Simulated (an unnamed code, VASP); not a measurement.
TiAl3 in VASP and in the unnamed code

INCAR

```
SYSTEM = TiAl3
PREC = Accurate
ENCUT = 520
EDIFF = 1E-7
ISMEAR = 0
SIGMA = 0.1
LREAL = .False.
LASPH = .True.
NELM = 150
ALGO = Normal
ISIF = 2
LWAVE = .False.
LCHARG = .False.
ISPIN = 2
MAGMOM = 1 0 0 0
LORBIT = 11
LMAXMIX = 4
GGA = PE
NBANDS = 22
```

File KPOINTS:

```
regular mesh
0
Gamma
  6 6 6
  0 0 0
```

The input POSCAR:

```
TiAl3
1.0
   -1.9111068200      1.9111068200      4.2806687400
    1.9111068200     -1.9111068200      4.2806687400
    1.9111068200      1.9111068200     -4.2806687400
Ti Al
1 3
Direct
    0.0000000000      0.0000000000      0.0000000000
    0.5000000000      0.5000000000      0.0000000000
    0.7500000000      0.2500000000      0.5000000000
    0.2500000000      0.7500000000      0.5000000000
```

Input for the unnamed code:

```yaml
crystal:
  lattice:
    - [-1.91110682, 1.91110682, 4.28066874]
    - [1.91110682, -1.91110682, 4.28066874]
    - [1.91110682, 1.91110682, -4.28066874]
  atoms:
    - { symbol: Ti, position: [0.0, 0.0, 0.0], spin: 1.0 }
    - { symbol: Al, position: [0.5, 0.5, 0.0] }
    - { symbol: Al, position: [0.75, 0.25, 0.5] }
    - { symbol: Al, position: [0.25, 0.75, 0.5] }
basis:
  ecutwfc: 420
kpoints:
  mp_grid: { grid: [6, 6, 6] }
hamiltonian:
  xc: pbe
scf:
  occupations: { method: gaussian, width: 0.1 }
  lower_state_search: "off"
output:
  forces: true
  stress: true
  eigenvalues: true
  populations: true
magnetization:
  spin_polarized: true
```

Alike in both runs: task single point; functional PBE; k mesh 6 × 6 × 6; occupations gaussian, width 0.1 eV; collinear spin.

|  | VASP | unnamed code |
| --- | --- | --- |
| version | VASP 6.6.1 | unnamed code |
| potentials or method | VASP PAW PBE potentials, release 64 (Ti_sv, Al) | scalar-relativistic, plane waves, PAW |
| plane-wave cutoff (eV) | 520 | 420 |
| valence electrons in the cell | 21 | 21 |

```csv
,VASP,unnamed code,unnamed code less VASP
gap on the k mesh at the Fermi level (eV),none,none,-
pressure (GPa),2.1,2.1,+0.03
"traceless stress, the component that is largest in VASP (GPa)",0.14,0.14,+0.001
net moment per atom (μB),0.00,0.00,0.000
```

A gap of «none» marks a metal or a gap that the smearing closes. The unnamed code's warnings: seeded moment not kept.

The k mesh is coarse, so the values compare programs but aren't converged.

Cost of the runs:

|  | VASP | unnamed code |
| --- | --- | --- |
| wall time | not given | 8.9 s |
| run on | 1 core | 1 thread |
| processor | Intel Xeon 6975P-C (Granite Rapids) | Intel Xeon at 2.7 GHz |
| launch command | `mpirun -np 1 vasp_std > vasp.out` | `dft run input.yaml --threads 1 --pin off --max-ram 2560MiB --backend cpu --events-out ev --progress --plain --runs-dir out` |

Each time is that of a single run on a host shared with other jobs, which can slow it. A time includes anything else that the run computed. The unnamed code was a development build.
